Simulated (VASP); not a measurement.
Input of a VASP 6.6.1 run:

INCAR

```
ALGO = Normal
EDIFF = 1E-6
ENCUT = 600
GGA_COMPAT = F
ISIF = 2
ISMEAR = 0
LASPH = T
LCHARG = T
LELF = T
LREAL = F
LVHAR = T
LWAVE = F
NBANDS = 20
NELM = 120
PREC = Accurate
SIGMA = 0.01
```

File KPOINTS:

```
k-points
0
Gamma
  5 5 5
```

File POSCAR:

```
Al2O3
1.0
    1.5008430000      0.8665120000      5.7667140000
   -1.5008430000      0.8665120000      5.7667140000
    0.0000000000     -1.7330250000      5.7667140000
Al O
2 3
Direct
    0.8157097131      0.8029648083      0.8010322094
    0.3217537353      0.3170499552      0.2902297993
    0.9525591528      0.9751083562      0.9899818462
    0.3891373534      0.4380107314      0.4244054068
    0.2015955755      0.1595996705      0.2068220711
```

Potentials or basis: VASP PAW LDA potentials, release 64 (Al, O).

Run with:

```bash
$ cat potpaw_LDA.64/Al/POTCAR potpaw_LDA.64/O/POTCAR > POTCAR
$ mpirun -np 1 vasp_std > vasp.out
```

Question: What does it give for the band gap on the k mesh?

Answer: 4.11 eV.

Question: Predict the largest force.

Answer: 2.808 eV/Å.

Forces on the atoms (eV/Å):
```
Al  -0.170 -0.503  0.001
Al  -1.528 -2.323 -0.394
O    1.535  2.176 -0.486
O    0.834  0.106 -0.295
O   -0.671  0.544  1.175
```

Caveat: the k points lie up to 0.49 Å⁻¹ apart; forces of over 1 eV/Å act on the atoms, so gaps and moduli don't describe the material at rest. A k mesh can miss the band edges.

The LDA single point behind this (5 atoms in its input) took 2.4 min of wall time on one MPI rank of Intel Xeon 8481C. The host was shared with other jobs, which can slow a run.
